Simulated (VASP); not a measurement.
Input of a VASP 6.6.1 run:

Contents of INCAR:

```
  ALGO = Normal
  EDIFF = 1E-6
  ENCUT = 500
  GGA = PE
  GGA_COMPAT = F
  ISIF = 2
  ISMEAR = 0
  LASPH = T
  LCHARG = T
  LELF = T
  LREAL = F
  LVHAR = T
  LWAVE = F
  NBANDS = 34
  NELM = 120
  PREC = Accurate
  SIGMA = 0.15
```

Contents of KPOINTS:

```
k-points
0
Gamma
  3 3 2
```

POSCAR

```
BaHgI4
1.0
    5.5386902596      0.0000000000      0.0000000000
    0.0000000000      5.5386902596      0.0000000000
    0.0000000000      0.0000000000     11.0180867093
Ba Hg I
1 1 4
Direct
    0.5000000000      0.5000000000      0.5000000000
    0.0000000000      0.0000000000      0.0000000000
    0.5000000000      0.0000000000      0.0000000000
    0.0000000000      0.5000000000      0.0000000000
    0.0000000000      0.0000000000      0.3315782427
    0.0000000000      0.0000000000      0.6684217573
```

Potentials or basis: VASP PAW PBE potentials, release 64 (Ba_sv, Hg, I).

Run with:

```sh
$ cat potpaw_PBE.64/Ba_sv/POTCAR potpaw_PBE.64/Hg/POTCAR potpaw_PBE.64/I/POTCAR > POTCAR
$ mpirun -np 1 vasp_std > vasp.out
```

Q: Predict the pressure.

A: 0.1 GPa.

Q: Estimate the band gap on the k mesh.

A: Zero (bands 25 and 26 overlap by 0.54 eV).

Forces on the atoms (eV/Å):
```
Ba   0.000  0.000  0.000
Hg   0.000  0.000  0.000
I    0.000  0.000  0.000
I    0.000  0.000  0.000
I    0.000  0.000 -0.002
I    0.000  0.000  0.002
```

Caveat: the k points lie up to 0.38 Å⁻¹ apart, too coarse for converged energies and pressures of a metal; spin-orbit coupling is left out, which moves the levels of the heavy elements.

Run time: the PBE single point behind this (6 atoms in its input) took 57 s of wall time on one MPI rank of Intel Xeon 8481C. The host was shared, so the time is rough.
